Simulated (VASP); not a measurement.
AlP, 2 atoms in the cell. The cell holds a slab with vacuum, 2 atoms: a = 3.926 Å, b = 3.926 Å, c = 17.518 Å, α = 90.00°, β = 90.00°, γ = 120.00°. 

```yaml
Program: VASP 6.6.1
Task: single point
Functional: PBE
Dispersion: D3(BJ)
Potentials_or_basis: VASP PAW PBE potentials, release 64 (Al, P)
Cutoff: 400 eV
k_mesh: 9 × 9 × 1
Occupations: gaussian, width 0.05 eV
Spin: no spin polarisation
Dipole_correction: yes
Further_INCAR_settings: ALGO = Normal; EDIFF = 1e-06; NBANDS = 11; NELMDL = -8
```

Potentials or basis: VASP PAW PBE potentials, release 64 (Al, P).

The run is started by

```bash
$ cat potpaw_PBE.64/Al/POTCAR potpaw_PBE.64/P/POTCAR > POTCAR
$ mpirun -np 1 vasp_std > vasp.out
```

Hardware: 1 thread of Intel(R) Xeon(R) Platinum 8375C CPU @ 2.90GHz (Ice Lake), on a shared host.

Q: How long does it take, and how much memory?

A: Wall time 33 s on 1 thread of Intel(R) Xeon(R) Platinum 8375C CPU @ 2.90GHz (Ice Lake), on a shared host, peak memory 0.29 GiB. Counts: scf iterations 24, k points 12.
